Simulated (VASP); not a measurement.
A run of VASP 6.6.1 is set up as follows.

The input INCAR:

```
SYSTEM = Cd
  PREC = Accurate
  ENCUT = 520
  EDIFF = 1E-8
  ISMEAR = -1
  SIGMA = 0.03
  LREAL = .False.
  LASPH = .True.
  NELM = 60
  ALGO = Normal
  ISIF = 2
  LWAVE = .False.
  LCHARG = .False.
  GGA = PE
  LEFG = .True.
  NBANDS = 12
```

Contents of KPOINTS:

```
Automatic mesh
0
Gamma
  14 14 14
  0 0 0
```

File POSCAR:

```
Cd
1.0
    0.0000000000      2.2268005103      2.2268005103
    2.2268005103      0.0000000000      2.2268005103
    2.2268005103      2.2268005103      0.0000000000
Cd
1
Direct
    0.0000000000      0.0000000000      0.0000000000
```

Potentials or basis: VASP PAW PBE potentials, release 64 (Cd).

Run with:

```console
$ cat potpaw_PBE.64/Cd/POTCAR > POTCAR
$ mpirun -np 1 vasp_std > vasp.out
```

(1) Predict the band gap on the k mesh.

(2) What does it give for the pressure?

## Answers

(1) zero (bands 6 and 7 overlap by 2.74 eV).

(2) 1.7 GPa.

The VASP run behind this took 33 s on one MPI rank of AMD EPYC 7R13. The host was shared with other jobs, which can slow a run.
